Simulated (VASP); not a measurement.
# LiTmF4 (F-43m) in VASP: single point with PBE

Aim: the single point of LiTmF4 with PBE.

Program: VASP 6.6.1. These are calculated values, not measurements. Logs are shortened: lines on timing, memory, paths and dates and some standing lists are left out, and cuts for length are marked.

### Step 1. The cell of the first run

It takes space group F-43m (No. 216, cubic). Conventional cell: a = 6.934 Å, b = 6.934 Å, c = 6.934 Å, α = 90.00°, β = 90.00°, γ = 90.00°. Li (site symmetry -43m) has 4 F at 1.58 Å within 2.1 Å. Tm (site symmetry -43m) has 12 F at 2.89 Å and 4 Li at 3.00 Å within 3.8 Å. Within 2.1 Å of F (site symmetry 3m) lie 1 Li at 1.58 Å.

### Step 2. Single point, PBE

Contents of POSCAR:

```
LiTmF4
1.0
    0.0000000000      3.4671670955      3.4671670955
    3.4671670955      0.0000000000      3.4671670955
    3.4671670955      3.4671670955      0.0000000000
Li Tm F
1 1 4
Direct
    0.7500000000      0.7500000000      0.7500000000
    0.5000000000      0.5000000000      0.5000000000
    0.8813417433      0.3559747702      0.8813417433
    0.8813417433      0.8813417433      0.8813417433
    0.3559747702      0.8813417433      0.8813417433
    0.8813417433      0.8813417433      0.3559747702
```

Contents of INCAR.step1:

```
ALGO = Normal
EDIFF = 1E-6
ENCUT = 650
GGA = PE
GGA_COMPAT = F
ISIF = 2
ISMEAR = 0
LASPH = T
LCHARG = T
LMAXMIX = 6
LORBIT = 11
LREAL = F
LWAVE = F
NBANDS = 36
NEDOS = 2001
NELM = 200
PREC = Accurate
SIGMA = 0.02
```

Contents of KPOINTS.step1:

```
k-points
0
Gamma
  8 8 8
```

Contents of INCAR.step2:

```
ALGO = Normal
EDIFF = 1E-6
ENCUT = 650
GGA = PE
GGA_COMPAT = F
ICHARG = 11
ISIF = 2
ISMEAR = -5
LASPH = T
LCHARG = F
LMAXMIX = 6
LORBIT = 11
LREAL = F
LWAVE = F
NEDOS = 1001
NELM = 200
PREC = Accurate
SIGMA = 0.02
```

Contents of KPOINTS.step2:

```
k-points
0
Gamma
  12 12 12
```

Potentials or basis: VASP PAW PBE potentials, release 64 (Li_sv, Tm, F).

Command:

```
$ cat potpaw_PBE.64/Li_sv/POTCAR potpaw_PBE.64/Tm/POTCAR potpaw_PBE.64/F/POTCAR > POTCAR
$ cp INCAR.step1 INCAR
$ cp KPOINTS.step1 KPOINTS
$ mpirun -np 1 vasp_std > vasp.out
$ cp INCAR.step2 INCAR
$ cp KPOINTS.step2 KPOINTS
$ mpirun -np 1 vasp_std > vasp.out
```

OUTCAR:

```text
EDIFF = 1E-6
   ENCUT = 650
   GGA = PE
   ICHARG = 11
   ISIF = 2
   ISMEAR = -5
   LASPH = T
   LORBIT = 11
   LREAL = F
   NELM = 200
   PREC = Accurate

 ion  position               nearest neighbor table
   1  0.750  0.750  0.750-   3 1.58   5 1.58   6 1.58   4 1.58   2 3.00   2 3.00   2 3.00   2 3.00

   2  0.500  0.500  0.500-   1 3.00   1 3.00   1 3.00   1 3.00
   3  0.881  0.356  0.881-   1 1.58
   4  0.881  0.881  0.881-   1 1.58
   5  0.356  0.881  0.881-   1 1.58
   6  0.881  0.881  0.356-   1 1.58

  LATTYP: Found a face centered cubic cell.
 ALAT       =     6.9343341910

  Lattice vectors:

 A1 = (   0.0000000000,   3.4671670955,   3.4671670955)
 A2 = (   3.4671670955,   0.0000000000,   3.4671670955)
 A3 = (   3.4671670955,   3.4671670955,   0.0000000000)

Analysis of symmetry for initial positions (statically):
=====================================================================
 Subroutine PRICEL returns:
 Original cell was already a primitive cell.

 Routine SETGRP: Setting up the symmetry group for a
 face centered cubic supercell.

 Subroutine GETGRP returns: Found 24 space group operations
 (whereof 24 operations were pure point group operations)
 out of a pool of 48 trial point group operations.

The static configuration has the point symmetry T_d .

Analysis of symmetry for dynamics (positions and initial velocities):
=====================================================================
 Subroutine PRICEL returns:
 Original cell was already a primitive cell.

 Routine SETGRP: Setting up the symmetry group for a
 face centered cubic supercell.

 Subroutine GETGRP returns: Found 24 space group operations
 (whereof 24 operations were pure point group operations)
 out of a pool of 48 trial point group operations.

The dynamic configuration has the point symmetry T_d .

 Subroutine INISYM returns: Found 24 space group operations
 (whereof 24 operations are pure point group operations),
 and found     1 'primitive' translations

----------------------------------------------------------------------------------------

                                     Primitive cell

  volume of cell :      83.3593

[... 109 lines left out ...]
   NELECT =      54.0000    total number of electrons
   NUPDOWN=      -1.0000    fix difference up-down
   EMIN   =  10.00;   EMAX   =-10.00  energy-range for DOS
   EFERMI =   0.00;   METHOD = LEGACY
   ISMEAR =    -5;   SIGMA  =   0.02  broadening in eV -4-tet -1-fermi 0-gaus
   EFERMI_NEDOS =   21; number of points for ismear=-14 and -15
   IALGO  =     38    algorithm
   IMIX   =      4    mixing-type and parameters
     AMIX     =   0.40;   BMIX     =  1.00
     AMIX_MAG =   1.60;   BMIX_MAG =  1.00
  volume/ion in A,a.u.               =      13.89        93.76
  Fermi-wavevector in a.u.,A,eV,Ry     =   1.416515  2.676826 27.300308  2.006516
  Thomas-Fermi vector in A             =   2.537842
   LORBIT       =     11    0 simple, 1 ext, 2 COOP (PROOUT), +10 PAW based schemes
   GGA     = PE    functional components
   LHFCALC =     F    Hartree Fock is set to
   AEXX    =    0.0000 exact exchange contribution
   IVDW    =     0    specifies the selected vdW correction
   LEPSILON=     F    determine dielectric tensor
   LRPA    =     F    only Hartree local field effects (RPA)
 non-spin polarized calculation
 Fermi weights with tetrahedron method with Bloechl corrections
  energy-cutoff  :      650.00
  volume of cell :       83.36
 maximum number of plane-waves:      3164
 NGX is ok and might be reduce to    42

 number of electron      54.0000005 magnetization

 Free energy of the ion-electron system (eV)
  ---------------------------------------------------
  ext. energy  EPLUGINS =         0.00000000
  ---------------------------------------------------
  free energy    TOTEN  =       -25.79636746 eV

  energy without entropy =      -25.79636746  energy(sigma->0) =      -25.79636746

 E-fermi :  -1.1476     XC(G=0):  -9.1299

 val. band max:       -1.1397770293   @ k =   0.0833   0.0000   0.0000
 cond. band min:      -1.1471786829   @ k =  -0.2500   0.1667   0.0000
 fundamental gap:     -0.0074016535
 Fermi energy:        -1.1475671068

 k-point     1 :       0.0000    0.0000    0.0000
  band No.  band energies     occupation
      1     -50.7301      2.00000
      2     -41.4596      2.00000
      3     -23.8598      2.00000
      4     -23.8598      2.00000
      5     -23.8598      2.00000
      6     -21.8686      2.00000
[... 829 lines left out ...]
     31       5.2625      0.00000
     32       5.3530      0.00000

 [... further k-points ...]

------------------------ aborting loop because EDIFF is reached ----------------------------------------

  FORCE on cell =-STRESS in cart. coord.  units (eV):
  Direction    XX          YY          ZZ          XY          YZ          ZX
  --------------------------------------------------------------------------------------
  -------------------------------------------------------------------------------------
  Total       -9.0703722     -9.0703722     -9.0703722      0.0000000      0.0000000     -0.0000000
  in kB     -174.3337128   -174.3337128   -174.3337128      0.0000000      0.0000000     -0.0000000
  external PRESSURE =    -174.3337128 kB  Pullay stress =       0.0000000 kB

 VOLUME and BASIS-vectors are now :
 -----------------------------------------------------------------------------
  energy-cutoff  :      650.00
  volume of cell :       83.36
      direct lattice vectors                 reciprocal lattice vectors
     0.000000000  3.467167095  3.467167095    -0.144209952  0.144209952  0.144209952
     3.467167095  0.000000000  3.467167095     0.144209952 -0.144209952  0.144209952
     3.467167095  3.467167095  0.000000000     0.144209952  0.144209952 -0.144209952

 POSITION                                       TOTAL-FORCE (eV/Angst)
 -----------------------------------------------------------------------------------
      5.20075      5.20075      5.20075         0.000000      0.000000      0.000000
      3.46717      3.46717      3.46717         0.000000      0.000000      0.000000
      4.28998      6.11152      4.28998        -0.300706      0.300706     -0.300706
      6.11152      6.11152      6.11152         0.300706      0.300706      0.300706
      6.11152      4.28998      4.28998         0.300706     -0.300706     -0.300706
      4.28998      4.28998      6.11152        -0.300706     -0.300706      0.300706
 -----------------------------------------------------------------------------------
    total drift:                               -0.008629     -0.008629     -0.008629

  FREE ENERGIE OF THE ION-ELECTRON SYSTEM (eV)
  ---------------------------------------------------
  free  energy   TOTEN  =       -25.7963674592 eV

  energy  without entropy=      -25.7963674592  energy(sigma->0) =      -25.79636746

 total charge

# of ion       s       p       d       f       tot
--------------------------------------------------
    1        2.100   0.206   0.000   0.000   2.306
    2        2.039   5.869   0.148  12.535  20.592
    3        1.742   4.313   0.000   0.000   6.055
    4        1.742   4.313   0.000   0.000   6.055
    5        1.742   4.313   0.000   0.000   6.055
    6        1.742   4.313   0.000   0.000   6.055
--------------------------------------------------
tot         11.105  23.329   0.148  12.535  47.117
```

OSZICAR.step1:

```text
N       E                     dE             d eps       ncg     rms          rms(c)
DAV:   1     0.637612433359E+03    0.63761E+03   -0.26616E+04  3292   0.986E+03
DAV:   2     0.734472039751E+02   -0.56417E+03   -0.53035E+03  3288   0.147E+03
DAV:   3    -0.219340786706E+02   -0.95381E+02   -0.92724E+02  3112   0.271E+02
[... 13 lines left out ...]
DAV: 138    -0.258077892268E+02   -0.52228E-05   -0.65892E-06  2412   0.440E-02    0.478E-02
DAV: 139    -0.258077910627E+02   -0.18359E-05   -0.91066E-07  1232   0.171E-02    0.520E-02
DAV: 140    -0.258077928634E+02   -0.18006E-05   -0.13803E-05  1392   0.452E-02    0.233E-02
DAV: 141    -0.258077912531E+02    0.16102E-05   -0.92545E-07  1056   0.287E-02    0.233E-02
DAV: 142    -0.258077902970E+02    0.95618E-06   -0.40985E-06  1068   0.357E-02
   1 F= -.25807790E+02 E0= -.25798737E+02  d E =-.181069E-01
```

Run time: 51 min. Hardware: 1 thread of Intel Xeon 8259CL, shared host; peak memory 0.44 GiB.

Results:

```
Valence electrons inside the program's atomic spheres : Li 2.31; Tm 20.59; F 6.05
```

Levels at points of the mesh, in eV from the Fermi level:
```tsv
k point	band 25	band 26	band 27	band 28	band 29	band 30
(0.00, 0.00, 0.00)	0.02	0.06	0.06	0.06	3.41	6.06
(0.50, 0.00, 0.00)	-0.05	-0.03	-0.03	-0.01	5.14	6.33
(0.50, 0.50, 0.00)	-0.06	0.00	0.03	0.03	5.61	5.71
```

Caveat: spin-orbit coupling is left out, which moves the levels of the heavy elements; the run has no spin polarisation; semilocal functionals describe open f shells poorly, which spoils levels, moments and volumes. Spin polarisation is off, so any magnetic state and its effect on volume and gap are missing.
